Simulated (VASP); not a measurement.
# CmSe2 (Fm-3m) in VASP: further runs, part 3 of 3

VASP 6.6.1. The steps go on from the part before.

### Step 4. Single point, LDA+U, collinear spin (27.17 Å³/atom)

This run uses another cell than the first one, of 27.17 Å³/atom.

The input, INCAR:

```
  ALGO = Normal
  EDIFF = 1E-6
  ENCUT = 500
  GGA_COMPAT = False
  ISIF = 2
  ISMEAR = 0
  ISPIN = 2
  LASPH = True
  LCHARG = False
  LDAU = True
  LDAUJ = 0 0
  LDAUL = 3 -1
  LDAUPRINT = 1
  LDAUTYPE = 2
  LDAUU = 6 0
  LMAXMIX = 6
  LORBIT = 11
  LREAL = False
  LWAVE = False
  MAGMOM = 7.51 -0.09 -0.09
  NBANDS = 26
  NELM = 200
  PREC = Accurate
  SIGMA = 0.05
```

The input, KPOINTS:

```
k-points
0
Gamma
  4 4 4
```

The input, POSCAR:

```
CmSe2
1.0
    0.0000000000      3.4414021523      3.4414021523
    3.4414021523      0.0000000000      3.4414021523
    3.4414021523      3.4414021523      0.0000000000
Cm Se
1 2
Direct
    0.0000000000      0.0000000000      0.0000000000
    0.2500000000      0.2500000000      0.2500000000
    0.7500000000      0.7500000000      0.7500000000
```

Potentials or basis: VASP PAW LDA potentials, release 64 (Cm, Se).

Run with:

```
> cat potpaw_LDA.64/Cm/POTCAR potpaw_LDA.64/Se/POTCAR > POTCAR
> mpirun -np 1 vasp_std > vasp.out
```

OUTCAR:

```text
EDIFF = 1E-6
   ENCUT = 500
   ISIF = 2
   ISMEAR = 0
   ISPIN = 2
   LASPH = True
   LORBIT = 11
   LREAL = False
   NELM = 200
   PREC = Accurate

 ion  position               nearest neighbor table
   1  0.000  0.000  0.000-   3 2.98   3 2.98   3 2.98   2 2.98   2 2.98   2 2.98   3 2.98   2 2.98

   2  0.250  0.250  0.250-   1 2.98   1 2.98   1 2.98   1 2.98
   3  0.750  0.750  0.750-   1 2.98   1 2.98   1 2.98   1 2.98

  LATTYP: Found a face centered cubic cell.
 ALAT       =     6.8828043046

  Lattice vectors:

 A1 = (   0.0000000000,   3.4414021523,   3.4414021523)
 A2 = (   3.4414021523,   0.0000000000,   3.4414021523)
 A3 = (   3.4414021523,   3.4414021523,   0.0000000000)

Analysis of symmetry for initial positions (statically):
=====================================================================
 Subroutine PRICEL returns:
 Original cell was already a primitive cell.

 Routine SETGRP: Setting up the symmetry group for a
 face centered cubic supercell.

 Subroutine GETGRP returns: Found 48 space group operations
 (whereof 48 operations were pure point group operations)
 out of a pool of 48 trial point group operations.

The static configuration has the point symmetry O_h .

Analysis of symmetry for dynamics (positions and initial velocities):
=====================================================================
 Subroutine PRICEL returns:
 Original cell was already a primitive cell.

 Routine SETGRP: Setting up the symmetry group for a
 face centered cubic supercell.

 Subroutine GETGRP returns: Found 48 space group operations
 (whereof 48 operations were pure point group operations)
 out of a pool of 48 trial point group operations.

[... 185 lines left out ...]
  ---------------------------------------------------
  ext. energy  EPLUGINS =         0.00000000
  ---------------------------------------------------
  free energy    TOTEN  =       -29.30882655 eV

  energy without entropy =      -29.30491523  energy(sigma->0) =      -29.30687089

 E-fermi :   4.8879     XC(G=0): -10.0397

 val. band max:        4.8627843745   @ k =   0.0000   0.0000   0.0000
 cond. band min:       4.8949176777   @ k =   0.2500   0.2500   0.0000
 fundamental gap:      0.0321333033
 Fermi energy:         4.8878716129

 spin component 1

 k-point     1 :       0.0000    0.0000    0.0000
  band No.  band energies     occupation
      1     -46.2347      1.00000
      2     -16.2660      1.00000
      3     -16.2660      1.00000
      4     -16.2660      1.00000
      5      -8.1946      1.00000
      6      -6.1625      1.00000
[... 221 lines left out ...]
     25      11.7023      0.00000
     26      12.7456      0.00000
 Fermi energy:         4.8878716129

 spin component 2

 k-point     1 :       0.0000    0.0000    0.0000
  band No.  band energies     occupation
      1     -42.8702      1.00000
      2     -13.8459      1.00000
      3     -13.8459      1.00000
      4     -13.8459      1.00000
      5      -8.1986      1.00000
      6      -6.1105      1.00000
[... 221 lines left out ...]
     25      12.5969      0.00000
     26      13.4498      0.00000

------------------------ aborting loop because EDIFF is reached ----------------------------------------

  FORCE on cell =-STRESS in cart. coord.  units (eV):
  Direction    XX          YY          ZZ          XY          YZ          ZX
  --------------------------------------------------------------------------------------
  -------------------------------------------------------------------------------------
  Total       -1.1580052     -1.1580052     -1.1580052     -0.0000000      0.0000000     -0.0000000
  in kB      -22.7606580    -22.7606580    -22.7606580     -0.0000000      0.0000000     -0.0000000
  external PRESSURE =     -22.7606580 kB  Pullay stress =       0.0000000 kB

 VOLUME and BASIS-vectors are now :
 -----------------------------------------------------------------------------
  energy-cutoff  :      500.00
  volume of cell :       81.51
      direct lattice vectors                 reciprocal lattice vectors
     0.000000000  3.441402152  3.441402152    -0.145289617  0.145289617  0.145289617
     3.441402152  0.000000000  3.441402152     0.145289617 -0.145289617  0.145289617
     3.441402152  3.441402152  0.000000000     0.145289617  0.145289617 -0.145289617

 POSITION                                       TOTAL-FORCE (eV/Angst)
 -----------------------------------------------------------------------------------
      0.00000      0.00000      0.00000        -0.000000     -0.000000     -0.000000
      1.72070      1.72070      1.72070         0.000000      0.000000      0.000000
      5.16210      5.16210      5.16210        -0.000000     -0.000000     -0.000000
 -----------------------------------------------------------------------------------
    total drift:                               -0.000000      0.000000      0.000000

  FREE ENERGIE OF THE ION-ELECTRON SYSTEM (eV)
  ---------------------------------------------------
  free  energy   TOTEN  =       -29.3088265501 eV

  energy  without entropy=      -29.3049152297  energy(sigma->0) =      -29.30687089

 total charge

# of ion       s       p       d       f       tot
--------------------------------------------------
    1        2.157   6.205   0.698   7.032  16.092
    2        1.473   2.352   0.021   0.000   3.846
    3        1.473   2.352   0.021   0.000   3.846
--------------------------------------------------
tot          5.103  10.910   0.739   7.032  23.784

 magnetization (x)

# of ion       s       p       d       f       tot
--------------------------------------------------
    1        0.018  -0.152   0.090   6.876   6.831
    2       -0.001  -0.071   0.002   0.000  -0.070
    3       -0.001  -0.071   0.002   0.000  -0.070
--------------------------------------------------
tot          0.015  -0.294   0.094   6.876   6.691
```

It took 2 min on 1 thread of Intel Xeon 8259CL, shared host; peak memory 0.22 GiB.

Results:

| Property | Result |
| --- | --- |
| Free energy | -29.3088 eV |
| Pressure | -2.3 GPa |
| Net moment | 6.88 μB per cell |
| Site moments | Cm +6.83; Se -0.07 μB |
| Valence electrons inside the program's atomic spheres | Cm 16.09; Se 3.85 |

Eigenvalues of the final occupation matrices:
```tsv
site	spin	trace	eigenvalues
site 1 f	1	6.97	0.99 0.99 0.99 1.00 1.00 1.00 1.00
site 1 f	2	0.08	0.01 0.01 0.01 0.01 0.01 0.01 0.03
```

Caveat: the k points lie up to 0.40 Å⁻¹ apart; the magnetic or orbital state may not be the lowest; spin-orbit coupling is left out, which moves the levels of the heavy elements.

### Step 5. Single point, LDA+U, collinear spin (28.60 Å³/atom)

This run uses another cell than the first one, of 28.60 Å³/atom.

The input, INCAR:

```
SYSTEM = CmSe2
PREC = Accurate
ENCUT = 500
EDIFF = 1E-6
ISMEAR = 0
SIGMA = 0.05
LREAL = .False.
LASPH = .True.
NELM = 200
ALGO = Normal
ISIF = 2
LWAVE = .False.
LCHARG = .True.
ISPIN = 2
MAGMOM = 7.54 -0.1 -0.1
LORBIT = 11
LMAXMIX = 6
LDAU = .True.
LDAUTYPE = 2
LDAUL = 3 -1
LDAUU = 6 0
LDAUJ = 0 0
LDAUPRINT = 1
GGA = CA
LELF = .True.
LVHAR = .True.
NBANDS = 26
GGA_COMPAT = .False.
```

The input, KPOINTS:

```
regular mesh
0
Gamma
  4 4 4
  0 0 0
```

The input, POSCAR:

```
CmSe2
1.0
    0.0000000000      3.5007483347      3.5007483347
    3.5007483347      0.0000000000      3.5007483347
    3.5007483347      3.5007483347      0.0000000000
Cm Se
1 2
Direct
    0.0000000000      0.0000000000      0.0000000000
    0.2500000000      0.2500000000      0.2500000000
    0.7500000000      0.7500000000      0.7500000000
```

Run with:

```
> cat potpaw_LDA.64/Cm/POTCAR potpaw_LDA.64/Se/POTCAR > POTCAR
> mpirun -np 1 vasp_std > vasp.out
```

Wall time 2.4 min (1 thread of Intel Xeon 8259CL, shared host); peak memory 0.22 GiB.

It converged, with:

| Quantity | Value |
| --- | --- |
| Free energy | -29.2122 eV |
| Pressure | -4.9 GPa |
| Net moment | 6.88 μB per cell |
| Site moments | Cm +6.84; Se -0.07 μB |
| Valence electrons inside the program's atomic spheres | Cm 16.02; Se 3.82 |

Levels at points of the mesh, in eV from the Fermi level:
Spin up:
| k point | band 16 | band 17 | band 18 | band 19 | band 20 | band 21 |
| --- | --- | --- | --- | --- | --- | --- |
| (0.00, 0.00, 0.00) | -3.37 | 0.28 | 0.28 | 0.28 | 2.17 | 2.17 |
| (0.50, 0.00, 0.00) | -2.53 | -1.51 | -1.09 | -1.09 | 2.76 | 2.76 |
| (0.50, 0.50, 0.00) | -2.47 | -0.55 | -0.55 | 1.08 | 1.55 | 3.42 |
Spin down:
| k point | band 7 | band 8 | band 9 | band 10 | band 11 | band 12 | band 13 | band 14 | band 15 | band 16 |
| --- | --- | --- | --- | --- | --- | --- | --- | --- | --- | --- |
| (0.00, 0.00, 0.00) | -3.23 | -3.23 | -3.23 | -0.01 | -0.01 | -0.01 | 2.87 | 2.87 | 3.57 | 4.10 |
| (0.50, 0.00, 0.00) | -2.48 | -2.48 | -2.37 | -1.72 | -1.23 | -1.23 | 3.60 | 3.60 | 3.61 | 3.97 |
| (0.50, 0.50, 0.00) | -4.42 | -2.52 | -2.52 | -0.37 | -0.37 | 0.57 | 2.10 | 3.71 | 3.94 | 3.94 |

Eigenvalues of the final occupation matrices:
```tsv
site	spin	trace	eigenvalues
site 1 f	1	6.97	0.99 0.99 0.99 1.00 1.00 1.00 1.00
site 1 f	2	0.07	0.01 0.01 0.01 0.01 0.01 0.01 0.03
```

Caveat: the k points lie up to 0.39 Å⁻¹ apart; the magnetic or orbital state may not be the lowest; spin-orbit coupling is left out, which moves the levels of the heavy elements.

### Step 6. Summary

```csv
cell,k mesh,gap on the mesh (eV),pressure (GPa),moment (μB)
"a = 5.301 Å, angles 60.0°, 3 atoms",3 × 3 × 3,none,-10.7,6.89
"a = 4.811 Å, angles 60.0°, 3 atoms",4 × 4 × 4,none,-0.1,6.88
"a = 4.867 Å, angles 60.0°, 3 atoms",4 × 4 × 4,none,-2.3,6.88
"a = 4.951 Å, angles 60.0°, 3 atoms",4 × 4 × 4,none,-4.9,6.88
```

Alike in all rows: task single point; level LDA+U; potentials or basis VASP PAW LDA potentials, release 64 (Cm, Se); spin collinear; Cm f U = 6.0 eV; cutoff (eV) 500; smearing gaussian 0.05 eV.

Caveats: all runs use coarse meshes; the magnetic or orbital state may not be the lowest; spin-orbit coupling is left out, which moves the levels of the heavy elements.

Absolute energies hang on the potentials; compare differences alone.

The gap in the log of VASP goes by the Fermi energy; the results here count the filled bands.